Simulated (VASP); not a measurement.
Set up this calculation in VASP 6.6.1, as the native input.

```
Task                   : single point
Functional             : PBE
Dispersion             : D3(BJ)
Potentials or basis    : VASP PAW PBE potentials, release 64 (Si, N_h)
Cutoff                 : 1000 eV
k mesh                 : 7 × 5 × 1
Occupations            : gaussian, width 0.05 eV
Spin                   : no spin polarisation
Dipole correction      : yes
Further INCAR settings : ALGO = Normal; EDIFF = 1e-06; NBANDS = 27; NELMDL = -8
```

The structure of Si3N lies in POSCAR:

```
Si3N
1.0
    3.8333442755      0.0000000000      0.0000000000
    0.0000000000      5.4211674636      0.0000000000
    0.0000000000      0.0000000000     22.4877586337
Si N
6 2
Direct
    0.5000000000      0.0000000000      0.1778745523
    0.0000000000      0.2500000000      0.1778745523
    0.0000000000      0.5038839981      0.2608672216
    0.5000000000      0.7461160019      0.2608672216
    0.5000000000      0.0086033066      0.3418641564
    0.0000000000      0.2413966934      0.3418641564
    0.6666666667      0.1752699732      0.4797169344
    0.6666666667      0.1752699732      0.5286324363
```

These files were run (other wordings do the same):

INCAR

```
  PREC = Accurate
  ENCUT = 1000
  EDIFF = 1E-6
  ISMEAR = 0
  SIGMA = 0.05
  LREAL = F
  LASPH = T
  NELM = 120
  ALGO = Normal
  ISIF = 2
  LWAVE = F
  LCHARG = F
  LDIPOL = T
  IDIPOL = 3
  DIPOL = 0.5 0.5 0.321
  GGA = PE
  IVDW = 12
  NBANDS = 27
  GGA_COMPAT = F
  NELMDL = -8
```

KPOINTS

```
Automatic mesh
0
Gamma
  7 5 1
```

Potentials or basis: VASP PAW PBE potentials, release 64 (Si, N_h).

Run with:

```sh
$ cat potpaw_PBE.64/Si/POTCAR potpaw_PBE.64/N_h/POTCAR > POTCAR
$ mpirun -np 1 vasp_std > vasp.out
```

It gave:

- Largest force: 0.576 eV/Å
- Band gap on the k mesh: zero (bands 17 and 18 overlap by 0.30 eV)
- Dispersion energy per atom: -0.205 eV

Wall time 21 min on 1 thread of Intel(R) Xeon(R) Platinum 8259CL CPU @ 2.50GHz (Skylake/Cascade Lake), on a shared host, peak memory 1.2 GiB.
